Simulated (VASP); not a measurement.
# Ca3W (P4/mmm) in VASP: single point with PBE+U

Aim: the single point of Ca3W with PBE+U.

Everything below comes from runs of VASP 6.6.1. Logs are shortened: lines on timing, memory, paths and dates and some standing lists are left out, and cuts for length are marked.

## 1. The cell of the first run

It takes space group P4/mmm (No. 123, tetragonal). Conventional cell: a = 5.093 Å, b = 5.093 Å, c = 5.011 Å, α = 90.00°, β = 90.00°, γ = 90.00°. W (site symmetry 4/mmm) has 12 Ca at 3.57 to 3.60 Å within 4.7 Å. Ca (site symmetry 4/mmm) has 8 Ca at 3.57 Å and 4 W at 3.60 Å within 4.7 Å. Ca (site symmetry mmm) has 4 W at 3.57 Å and 8 Ca at 3.57 to 3.60 Å within 4.7 Å.

## 2. Single point, PBE+U, collinear spin

INCAR reads:

```
PREC     = Accurate       # precision mode
ENCUT    = 500            # plane-wave cutoff, eV
EDIFF    = 1E-6           # SCF threshold, eV
ISMEAR   = -1             # smearing method
SIGMA    = 0.1            # smearing width, eV
LREAL    = False          # projectors in reciprocal space
LASPH    = True           # aspherical terms in the spheres
NELM     = 200            # most SCF steps
ALGO     = Normal         # electronic algorithm
ISIF     = 2              # what is computed and relaxed
LWAVE    = False          # write WAVECAR
LCHARG   = False          # write CHGCAR
ISPIN    = 2              # spin polarisation
MAGMOM   = 0.25 0 0 0     # initial moments
LORBIT   = 11             # projections on sites
LMAXMIX  = 4              # l up to which the mixer works
LDAU     = True           # DFT+U
LDAUTYPE = 2            
LDAUL    = 2 -1           # shell
LDAUU    = 2.5 0          # U, eV
LDAUJ    = 0 0          
LDAUPRINT= 1            
GGA      = PE             # functional
NBANDS   = 34             # bands
GGA_COMPAT= False
```

KPOINTS reads:

```
Automatic mesh
0
Gamma
  1 1 1
```

POSCAR reads:

```
Ca3W
1.0
    5.0925550000      0.0000000000      0.0000000000
    0.0000000000      5.0925550000      0.0000000000
    0.0000000000      0.0000000000      5.0110500000
W Ca
1 3
Direct
    0.0000000000      0.0000000000      0.0000000000
    0.5000000000      0.5000000000      0.0000000000
    0.5000000000      0.0000000000      0.5000000000
    0.0000000000      0.5000000000      0.5000000000
```

Potentials or basis: VASP PAW PBE potentials, release 64 (W_sv, Ca_sv).

The run is started by

```sh
$ cat potpaw_PBE.64/W_sv/POTCAR potpaw_PBE.64/Ca_sv/POTCAR > POTCAR
$ mpirun -np 1 vasp_gam > vasp.out
```

OUTCAR:

```text
PREC = Accurate
   ENCUT = 500
   EDIFF = 1E-6
   ISMEAR = -1
   LREAL = False
   LASPH = True
   NELM = 200
   ISIF = 2
   ISPIN = 2
   LORBIT = 11
   GGA = PE

 ion  position               nearest neighbor table
   1  0.000  0.000  0.000-
   2  0.500  0.500  0.000-
   3  0.500  0.000  0.500-
   4  0.000  0.500  0.500-

  LATTYP: Found a simple tetragonal cell.
 ALAT       =     5.0925550000
 C/A-ratio  =     0.9839952637

  Lattice vectors:

 A1 = (   5.0925550000,   0.0000000000,   0.0000000000)
 A2 = (   0.0000000000,   5.0925550000,   0.0000000000)
 A3 = (   0.0000000000,   0.0000000000,   5.0110500000)

Analysis of symmetry for initial positions (statically):
=====================================================================
 Subroutine PRICEL returns:
 Original cell was already a primitive cell.

 Routine SETGRP: Setting up the symmetry group for a
 simple tetragonal supercell.

 Subroutine GETGRP returns: Found 16 space group operations
 (whereof 16 operations were pure point group operations)
 out of a pool of 16 trial point group operations.

The static configuration has the point symmetry D_4h.

Analysis of symmetry for dynamics (positions and initial velocities):
=====================================================================
 Subroutine PRICEL returns:
 Original cell was already a primitive cell.

 Routine SETGRP: Setting up the symmetry group for a
 simple tetragonal supercell.

 Subroutine GETGRP returns: Found 16 space group operations
 (whereof 16 operations were pure point group operations)
 out of a pool of 16 trial point group operations.

The dynamic configuration has the point symmetry D_4h.

Analysis of structural, dynamic, and magnetic symmetry:
=====================================================================
 Subroutine PRICEL returns:
 Original cell was already a primitive cell.

 Routine SETGRP: Setting up the symmetry group for a
 simple tetragonal supercell.

[... 153 lines left out ...]
  o =  0.3899  v =  0.0000  0.0000  0.0000 -0.0000 -1.0000  0.0000  0.0000  0.0000  0.0000  0.0000      0.0000  0.0000  0.0000  0.0000  0.0000  0.0000  0.0000  0.0000  0.0000  0.0000
  o =  0.4065  v =  0.0000  0.0000  1.0000 -0.0000  0.0000  0.0000  0.0000  0.0000  0.0000  0.0000      0.0000  0.0000  0.0000  0.0000  0.0000  0.0000  0.0000  0.0000  0.0000  0.0000
  o =  0.5516  v =  1.0000  0.0000  0.0000  0.0000  0.0000  0.0000  0.0000  0.0000  0.0000  0.0000      0.0000  0.0000  0.0000  0.0000  0.0000  0.0000  0.0000  0.0000  0.0000  0.0000
  o =  0.5974  v =  0.0000 -0.8124  0.0000  0.5831 -0.0000  0.0000  0.0000  0.0000  0.0000  0.0000      0.0000  0.0000  0.0000  0.0000  0.0000  0.0000  0.0000  0.0000  0.0000  0.0000
  o =  0.5974  v =  0.0000 -0.5831 -0.0000 -0.8124 -0.0000  0.0000  0.0000  0.0000  0.0000  0.0000      0.0000  0.0000  0.0000  0.0000  0.0000  0.0000  0.0000  0.0000  0.0000  0.0000

 number of electron      43.9999994 magnetization       1.9989888

 Free energy of the ion-electron system (eV)
  ---------------------------------------------------
  ext. energy  EPLUGINS =         0.00000000
  ---------------------------------------------------
  free energy    TOTEN  =       -16.04508316 eV

  energy without entropy =      -15.99007001  energy(sigma->0) =      -16.01757659

 E-fermi :   3.2810     XC(G=0):  -8.7712

 val. band max:        3.0175044626   @ k =   0.0000   0.0000   0.0000
 cond. band min:       3.6158371705   @ k =   0.0000   0.0000   0.0000
 fundamental gap:      0.5983327078
 Fermi energy:         3.2809595171

 spin component 1

 k-point     1 :       0.0000    0.0000    0.0000
  band No.  band energies     occupation
      1     -71.0824      1.00000
      2     -37.8630      1.00000
      3     -37.8339      1.00000
      4     -37.5778      1.00000
      5     -35.6670      1.00000
      6     -35.2335      1.00000
[... 26 lines left out ...]
     33       7.6066      0.00000
     34       7.9694      0.00000
 Fermi energy:         3.2809595171

 spin component 2

 k-point     1 :       0.0000    0.0000    0.0000
  band No.  band energies     occupation
      1     -70.3699      1.00000
      2     -37.8655      1.00000
      3     -37.8359      1.00000
      4     -37.6124      1.00000
      5     -34.5037      1.00000
      6     -34.3558      1.00000
[... 26 lines left out ...]
     33       8.2879      0.00000
     34       8.3057      0.00000

------------------------ aborting loop because EDIFF is reached ----------------------------------------

  FORCE on cell =-STRESS in cart. coord.  units (eV):
  Direction    XX          YY          ZZ          XY          YZ          ZX
  --------------------------------------------------------------------------------------
  -------------------------------------------------------------------------------------
  Total      -12.4112661    -12.4112661    -14.3428645      0.0000000     -0.0000000      0.0000000
  in kB     -153.0123472   -153.0123472   -176.8260666      0.0000000     -0.0000000      0.0000000
  external PRESSURE =    -160.9502537 kB  Pullay stress =       0.0000000 kB

 VOLUME and BASIS-vectors are now :
 -----------------------------------------------------------------------------
  energy-cutoff  :      500.00
  volume of cell :      129.96
      direct lattice vectors                 reciprocal lattice vectors
     5.092555000  0.000000000  0.000000000     0.196365086  0.000000000  0.000000000
     0.000000000  5.092555000  0.000000000     0.000000000  0.196365086  0.000000000
     0.000000000  0.000000000  5.011050000     0.000000000  0.000000000  0.199558975

 POSITION                                       TOTAL-FORCE (eV/Angst)
 -----------------------------------------------------------------------------------
      0.00000      0.00000      0.00000         0.000000      0.000000      0.000000
      2.54628      2.54628      0.00000         0.000000      0.000000      0.000000
      2.54628      0.00000      2.50553         0.000000      0.000000      0.000000
      0.00000      2.54628      2.50553         0.000000      0.000000      0.000000
 -----------------------------------------------------------------------------------
    total drift:                               -0.000000      0.000000     -0.000000

  FREE ENERGIE OF THE ION-ELECTRON SYSTEM (eV)
  ---------------------------------------------------
  free  energy   TOTEN  =       -16.0450831616 eV

  energy  without entropy=      -15.9900700134  energy(sigma->0) =      -16.01757659

 total charge

# of ion       s       p       d       tot
------------------------------------------
    1        2.347   5.927   3.478  11.752
    2        2.063   5.759   0.415   8.237
    3        2.066   5.760   0.402   8.227
    4        2.066   5.760   0.402   8.227
--------------------------------------------------
tot          8.542  23.205   4.696  36.443

 magnetization (x)

# of ion       s       p       d       tot
------------------------------------------
    1        0.036   0.002   1.547   1.585
    2       -0.003   0.000  -0.038  -0.040
    3       -0.004   0.000   0.005   0.001
    4       -0.004   0.000   0.005   0.001
--------------------------------------------------
tot          0.025   0.002   1.519   1.546
```

OSZICAR:

```text
N       E                     dE             d eps       ncg     rms          rms(c)
DAV:   1     0.525029372086E+03    0.52503E+03   -0.23562E+04   160   0.125E+03
DAV:   2     0.186399249183E+02   -0.50639E+03   -0.49528E+03   146   0.373E+02
[... 12 lines left out ...]
DAV:  15    -0.160449753246E+02   -0.22847E-03   -0.19269E-03   184   0.220E-01    0.594E-02
DAV:  16    -0.160450382377E+02   -0.62913E-04   -0.10585E-04   184   0.527E-02    0.401E-02
DAV:  17    -0.160450647019E+02   -0.26464E-04   -0.19268E-04   176   0.632E-02    0.189E-02
DAV:  18    -0.160450810534E+02   -0.16351E-04   -0.36442E-05   152   0.284E-02    0.717E-03
DAV:  19    -0.160450828838E+02   -0.18304E-05   -0.73483E-06   160   0.115E-02    0.290E-03
DAV:  20    -0.160450831616E+02   -0.27783E-06   -0.58575E-07   112   0.406E-03
   1 F= -.16045083E+02 E0= -.16017577E+02  d E =-.550131E-01  mag=     1.9992
```

stdout:

```text
POSCAR found type information on POSCAR W Ca
 POSCAR found :  2 types and       4 ions
 scaLAPACK will be used
 LDA part: xc-table for (Slater+PW92), standard interpolation
 POSCAR, INCAR and KPOINTS ok, starting setup
 FFT: planning ... GRIDC
 FFT: planning ... GRID_SOFT
 FFT: planning ... GRID
 WAVECAR not read
 entering main loop
```

Wall time 57 s (1 thread of Intel Xeon (Emerald Rapids), shared host); peak memory 0.26 GiB.

Results:

```
Free energy                                           : -16.0451 eV
Pressure                                              : -16.1 GPa
Net moment                                            : 2.00 μB per cell
Site moments                                          : W +1.58; Ca -0.04, +0.00 (each value once) μB
Valence electrons inside the program's atomic spheres : W 11.75; Ca 8.24, 8.23 (each value once)
```

Levels at points of the mesh, in eV from the Fermi level:
Spin up:
| k point | band 21 | band 22 | band 23 | band 24 | band 25 | band 26 |
| --- | --- | --- | --- | --- | --- | --- |
| (0.00, 0.00, 0.00) | -1.60 | -1.12 | -0.83 | 1.34 | 1.34 | 1.38 |
Spin down:
```tsv
k point	band 17	band 18	band 19	band 20	band 21	band 22	band 23	band 24	band 25	band 26
(0.00, 0.00, 0.00)	-4.77	-1.44	-1.16	-0.73	-0.26	0.33	0.33	1.69	1.69	1.98
```

Eigenvalues of the final occupation matrices:
```
    site  spin  trace               eigenvalues
site 1 d     1   2.54  0.39 0.41 0.55 0.60 0.60
site 1 d     2   0.98  0.01 0.01 0.27 0.29 0.39
```

Caveat: the k points lie up to 1.25 Å⁻¹ apart, too coarse for converged energies, forces and pressures; spin-orbit coupling is left out, which moves the levels of the heavy elements; the U is typed as a test and isn't derived for this compound.
